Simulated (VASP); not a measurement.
**Nb2SiO: single point with PBE**

The system is Nb2SiO.

```
Nb Si O
1.0
     1.44191    0.83249    7.48758
    -1.44191    0.83249    7.48758
     0.00000   -1.66497    7.48758
Nb Si O
2 1 1
Direct
  0.23577 0.23577 0.23577
  0.76423 0.76423 0.76423
  0.00000 0.00000 0.00000
  0.50000 0.50000 0.50000
```

```
Program             : VASP 6.6.1
Task                : single point
Functional          : PBE
Potentials or basis : VASP PAW PBE potentials, release 64 (Nb_sv, Si, O)
Cutoff              : 600 eV
k mesh              : 5 × 5 × 5
Occupations         : gaussian, width 0.15 eV
Spin                : no spin polarisation
```

```
Pressure               : -0.3 GPa
Largest force          : 0.003 eV/Å
Band gap on the k mesh : zero (bands 18 and 19 overlap by 0.73 eV)
```

Forces in eV/Å, atoms in the order of the input:
```
Nb   0.000  0.000  0.003
Nb   0.000  0.000 -0.003
Si   0.000  0.000  0.000
O    0.000  0.000  0.000
```

Levels at points of the mesh, in eV from the Fermi level:
```csv
k point,band 14,band 15,band 16,band 17,band 18,band 19,band 20,band 21,band 22,band 23
"(0.00, 0.00, 0.00)",-4.00,-3.81,-1.60,-0.36,-0.36,0.49,0.49,1.97,1.97,2.28
```

Run time: 5.1 min on 1 thread of Intel Xeon 8481C, with other jobs on the host, peak memory 0.56 GiB.

Caveat: the k points lie up to 0.51 Å⁻¹ apart, too coarse for converged energies and pressures of a metal.
